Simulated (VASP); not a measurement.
# CuMo3 (Pm-3m) in VASP: a series of runs, part 2 of 2

VASP 6.6.1.

**3. Relaxation of cell and atoms, PBE**

This run uses another cell than the first one, of 13.72 Å³/atom.

INCAR reads:

```
PREC = Accurate
ENCUT = 600
EDIFF = 1E-7
ISMEAR = -1
SIGMA = 0.05
LREAL = F
LASPH = T
NELM = 120
ALGO = Normal
ISIF = 3
LWAVE = F
LCHARG = F
GGA = PE
IBRION = 2
NSW = 80
EDIFFG = -0.01
GGA_COMPAT = F
NELMIN = 4
```

KPOINTS reads:

```
regular mesh
0
Gamma
  7 7 7
```

POSCAR reads:

```
CuMo3
1.0
    3.8000000000      0.0000000000      0.0000000000
    0.0000000000      3.8000000000      0.0000000000
    0.0000000000      0.0000000000      3.8000000000
Cu Mo
1 3
Direct
    0.0000000000      0.0000000000      0.0000000000
    0.0000000000      0.5000000000      0.5000000000
    0.5000000000      0.0000000000      0.5000000000
    0.5000000000      0.5000000000      0.0000000000
```

Potentials or basis: VASP PAW PBE potentials, release 64 (Cu, Mo_sv).

Started as:

```bash
$ cat potpaw_PBE.64/Cu/POTCAR potpaw_PBE.64/Mo_sv/POTCAR > POTCAR
$ mpirun -np 1 vasp_std > vasp.out
```

OUTCAR:

```text
PREC = Accurate
   ENCUT = 600
   EDIFF = 1E-7
   ISMEAR = -1
   LREAL = F
   LASPH = T
   NELM = 120
   ISIF = 3
   GGA = PE
   IBRION = 2
   NSW = 80
   EDIFFG = -0.01
   NELMIN = 4

 ion  position               nearest neighbor table
   1  0.000  0.000  0.000-   2 2.69   3 2.69   4 2.69   2 2.69   3 2.69   2 2.69   4 2.69   2 2.69
                             3 2.69   4 2.69   3 2.69   4 2.69
   2  0.000  0.500  0.500-   1 2.69   3 2.69   4 2.69   1 2.69   4 2.69   1 2.69   3 2.69   1 2.69
                             3 2.69   4 2.69   4 2.69   3 2.69
   3  0.500  0.000  0.500-   1 2.69   2 2.69   4 2.69   1 2.69   4 2.69   2 2.69   4 2.69   4 2.69
                             1 2.69   2 2.69   1 2.69   2 2.69
   4  0.500  0.500  0.000-   1 2.69   2 2.69   3 2.69   2 2.69   3 2.69   1 2.69   3 2.69   3 2.69
                             1 2.69   2 2.69   2 2.69   1 2.69

  LATTYP: Found a simple cubic cell.
 ALAT       =     3.8000000000

  Lattice vectors:

 A1 = (   3.8000000000,   0.0000000000,   0.0000000000)
 A2 = (   0.0000000000,   3.8000000000,   0.0000000000)
 A3 = (   0.0000000000,   0.0000000000,   3.8000000000)

Analysis of symmetry for initial positions (statically):
=====================================================================
 Subroutine PRICEL returns:
 Original cell was already a primitive cell.

 Routine SETGRP: Setting up the symmetry group for a
 simple cubic supercell.

 Subroutine GETGRP returns: Found 48 space group operations
 (whereof 48 operations were pure point group operations)
 out of a pool of 48 trial point group operations.

The static configuration has the point symmetry O_h .

Analysis of symmetry for dynamics (positions and initial velocities):
=====================================================================
 Subroutine PRICEL returns:
 Original cell was already a primitive cell.

 Routine SETGRP: Setting up the symmetry group for a
 simple cubic supercell.

 Subroutine GETGRP returns: Found 48 space group operations
 (whereof 48 operations were pure point group operations)
 out of a pool of 48 trial point group operations.

The dynamic configuration has the point symmetry O_h .

 Subroutine INISYM returns: Found 48 space group operations
 (whereof 48 operations are pure point group operations),
 and found     1 'primitive' translations

----------------------------------------------------------------------------------------

                                     Primitive cell

  volume of cell :      54.8720

  direct lattice vectors                    reciprocal lattice vectors
     3.800000000  0.000000000  0.000000000     0.263157895  0.000000000  0.000000000
     0.000000000  3.800000000  0.000000000     0.000000000  0.263157895  0.000000000
     0.000000000  0.000000000  3.800000000     0.000000000  0.000000000  0.263157895

  length of vectors
     3.800000000  3.800000000  3.800000000     0.263157895  0.263157895  0.263157895

  position of ions in fractional coordinates (direct lattice)
     0.000000000  0.000000000  0.000000000
     0.000000000  0.500000000  0.500000000
     0.500000000  0.000000000  0.500000000
     0.500000000  0.500000000  0.000000000

  ion indices of the primitive-cell ions
   primitive index   ion index
                 1           1
                 2           2
                 3           3
                 4           4

----------------------------------------------------------------------------------------

[... 45 lines left out ...]
  0.428571  0.428571  0.428571      8.000000
   k-points           NKPTS =     20   k-points in BZ     NKDIM =     20   number of bands    NBANDS=     31
   number of dos      NEDOS =    301   number of ions     NIONS =      4
   total plane-waves  NPLWV =  27000
   dimension x,y,z NGX =    30 NGY =   30 NGZ =   30
   dimension x,y,z NGXF=    60 NGYF=   60 NGZF=   60
   ions per type =               1   3
   NGX,Y,Z   is equivalent  to a cutoff of  13.12, 13.12, 13.12 a.u.
   NGXF,Y,Z  is equivalent  to a cutoff of  26.25, 26.25, 26.25 a.u.
 SYSTEM =  unknown system
   PREC   = accura    normal or accurate (medium, high low for compatibility)
   ISTART =      0    job   : 0-new  1-cont  2-samecut
   ICHARG =      2    charge: 1-file 2-atom 10-const
   ISPIN  =      1    spin polarized calculation?
   LNONCOLLINEAR =      F non collinear calculations
   LSORBIT =      F    spin-orbit coupling
   LASPH  =      T    aspherical Exc in radial PAW
   ENCUT  =  600.0 eV  44.10 Ry    6.64 a.u.   7.59  7.59  7.59*2*pi/ulx,y,z
   NELM   =    120;   NELMIN=  4; NELMDL= -5     # of ELM steps
   EDIFF  = 0.1E-06   stopping-criterion for ELM
   LREAL  =      F    real-space projection
   EDIFFG = -.1E-01   stopping-criterion for IOM
   NSW    =     80    number of steps for IOM
   IBRION =      2    ionic relax: 0-MD 1-quasi-New 2-CG
   NFREE  =      1    steps in history (QN), initial steepest desc. (CG)
   ISIF   =      3    stress and relaxation
   ISYM   =      2    0-nonsym 1-usesym 2-fastsym
   POTIM  = 0.5000    time-step for ionic-motion
   TEBEG  =    0.0;   TEEND  =   0.0 temperature during run
   PSTRESS=    0.0 pullay stress
   NELECT =      53.0000    total number of electrons
   NUPDOWN=      -1.0000    fix difference up-down
   EMIN   =  10.00;   EMAX   =-10.00  energy-range for DOS
   EFERMI =   0.00;   METHOD = LEGACY
   ISMEAR =    -1;   SIGMA  =   0.05  broadening in eV -4-tet -1-fermi 0-gaus
   EFERMI_NEDOS =   21; number of points for ismear=-14 and -15
   IALGO  =     38    algorithm
   IMIX   =      4    mixing-type and parameters
     AMIX     =   0.40;   BMIX     =  1.00
     AMIX_MAG =   1.60;   BMIX_MAG =  1.00
  volume/ion in A,a.u.               =      13.72        92.57
  Fermi-wavevector in a.u.,A,eV,Ry     =   1.618266  3.058079 35.630722  2.618784
  Thomas-Fermi vector in A             =   2.712557
   LORBIT       =      0    0 simple, 1 ext, 2 COOP (PROOUT), +10 PAW based schemes
   GGA     = PE    functional components
   LHFCALC =     F    Hartree Fock is set to
   AEXX    =    0.0000 exact exchange contribution
   IVDW    =     0    specifies the selected vdW correction
   LEPSILON=     F    determine dielectric tensor
   LRPA    =     F    only Hartree local field effects (RPA)
 conjugate gradient relaxation of ions
 non-spin polarized calculation
  energy-cutoff  :      600.00
  volume of cell :       54.87
 maximum number of plane-waves:      1841
   NGX = 15   NGY = 15   NGZ = 15

--------------------------------------- Ionic step        1  -------------------------------------------

 number of electron      52.9999997 magnetization

 Free energy of the ion-electron system (eV)
  ---------------------------------------------------
  ext. energy  EPLUGINS =         0.00000000
  ---------------------------------------------------
  free energy    TOTEN  =       -35.46122217 eV

  energy without entropy =      -35.43570368  energy(sigma->0) =      -35.44846292

------------------------ aborting loop because EDIFF is reached ----------------------------------------

  FORCE on cell =-STRESS in cart. coord.  units (eV):
  Direction    XX          YY          ZZ          XY          YZ          ZX
  --------------------------------------------------------------------------------------
  -------------------------------------------------------------------------------------
  Total        7.1592510      7.1592510      7.1592510      0.0000000      0.0000000      0.0000000
  in kB      209.0390303    209.0390303    209.0390303      0.0000000      0.0000000      0.0000000
  external PRESSURE =     209.0390303 kB  Pullay stress =       0.0000000 kB
[... 25 lines left out ...]
--------------------------------------- Ionic step        2  -------------------------------------------

 number of electron      52.9999964 magnetization

 E-fermi :   8.8259     XC(G=0): -12.2526

 val. band max:        8.8066551565   @ k =   0.4286   0.4286   0.0000
 cond. band min:       8.8663760072   @ k =   0.4286   0.4286   0.4286
 fundamental gap:      0.0597208507
 Fermi energy:         8.8259445171

 k-point     1 :       0.0000    0.0000    0.0000
  band No.  band energies     occupation
      1     -52.1763      2.00000
      2     -52.0273      2.00000
      3     -52.0273      2.00000
      4     -26.4452      2.00000
      5     -26.4452      2.00000
      6     -26.4452      2.00000
[... 744 lines left out ...]
--------------------------------------- Ionic step        4  -------------------------------------------

 number of electron      52.9999990 magnetization

 Free energy of the ion-electron system (eV)
  ---------------------------------------------------
  ext. energy  EPLUGINS =         0.00000000
  ---------------------------------------------------
  free energy    TOTEN  =       -35.72927348 eV

  energy without entropy =      -35.70449005  energy(sigma->0) =      -35.71688176

 E-fermi :  11.2356     XC(G=0): -13.1935

 val. band max:       11.2247769927   @ k =   0.2857   0.1429   0.1429
 cond. band min:      11.2577289976   @ k =   0.4286   0.4286   0.4286
 fundamental gap:      0.0329520049
 Fermi energy:        11.2356229252

 k-point     1 :       0.0000    0.0000    0.0000
  band No.  band energies     occupation
      1     -49.6992      2.00000
      2     -49.3984      2.00000
      3     -49.3984      2.00000
      4     -24.1842      2.00000
      5     -24.1842      2.00000
      6     -24.1842      2.00000
[... 700 lines left out ...]
  FREE ENERGIE OF THE ION-ELECTRON SYSTEM (eV)
  ---------------------------------------------------
  free  energy   TOTEN  =       -35.7292734772 eV

  energy  without entropy=      -35.7044900519  energy(sigma->0) =      -35.71688176

 reached required accuracy - stopping structural energy minimisation
```

OSZICAR:

```text
N       E                     dE             d eps       ncg     rms          rms(c)
DAV:   1     0.741082656106E+03    0.74108E+03   -0.33178E+04  1312   0.243E+03
DAV:   2     0.104633413262E+02   -0.73062E+03   -0.71867E+03  1318   0.645E+02
DAV:   3    -0.372051775896E+02   -0.47669E+02   -0.45089E+02  1546   0.157E+02
[... 57 lines left out ...]
DAV:   6    -0.357292734751E+02    0.20049E-04   -0.25039E-04  1701   0.209E-01    0.175E-02
DAV:   7    -0.357292737725E+02   -0.29739E-06   -0.20575E-05  1899   0.868E-02    0.396E-03
DAV:   8    -0.357292736941E+02    0.78393E-07   -0.13002E-06  1684   0.198E-02    0.242E-03
DAV:   9    -0.357292735195E+02    0.17462E-06   -0.10510E-07   831   0.377E-03    0.236E-04
DAV:  10    -0.357292734772E+02    0.42234E-07   -0.44794E-08   732   0.303E-03
   4 F= -.35729273E+02 E0= -.35716882E+02  d E =-.268051E+00
```

CONTCAR:

```text
CuMo3
   1.00000000000000
     3.8997176664355213    0.0000000000000000    0.0000000000000000
     0.0000000000000000    3.8997176664355213    0.0000000000000000
    -0.0000000000000000    0.0000000000000000    3.8997176664355213
  Cu              Mo
     1     3
Direct
     0.0000000000000000    0.0000000000000000    0.0000000000000000
     0.0000000000000000    0.5000000000000000    0.5000000000000000
     0.5000000000000000    0.0000000000000000    0.5000000000000000
     0.5000000000000000    0.5000000000000000    0.0000000000000000

  0.00000000E+00  0.00000000E+00  0.00000000E+00
  0.00000000E+00  0.00000000E+00  0.00000000E+00
  0.00000000E+00  0.00000000E+00  0.00000000E+00
  0.00000000E+00  0.00000000E+00  0.00000000E+00
```

Wall time 5.2 min (1 thread of AMD EPYC 7R13, shared host); peak memory 0.19 GiB.

What came out:

- Free energy: -35.7293 eV
- Relaxed volume: 14.83 Å³/atom
- Relaxed cell: a = 3.900 Å, b = 3.900 Å, c = 3.900 Å, α = 90.00°, β = 90.00°, γ = 90.00°
- Space group after relaxing (to 0.1 Å): Pm-3m (No. 221)
- Energy gained by relaxing: 67.0 meV/atom
- Ionic steps: 4
- Pressure after relaxing: -0.1 GPa
- Band gap on the k mesh: zero (an odd number of electrons rules out a gap without spin polarisation)

Step by step:
| step | energy change (eV) | largest force (eV/Å) | pressure (GPa) | volume (Å³) |
| --- | --- | --- | --- | --- |
| 1 | 0.0000 | 0.0000 | 20.90 | 54.87 |
| 2 | 0.8150 | 0.0000 | -26.80 | 70.35 |
| 3 | -0.2672 | 0.0000 | -1.03 | 59.55 |
| 4 | -0.2681 | 0.0000 | -0.10 | 59.31 |

Final structure:
```
Cu Mo
1.0
     3.89972    0.00000    0.00000
     0.00000    3.89972    0.00000
     0.00000    0.00000    3.89972
Cu Mo
1 3
Direct
  0.00000 0.00000 0.00000
  0.00000 0.50000 0.50000
  0.50000 0.00000 0.50000
  0.50000 0.50000 0.00000
```

The gap in the log of VASP goes by the Fermi energy; the results here count the filled bands.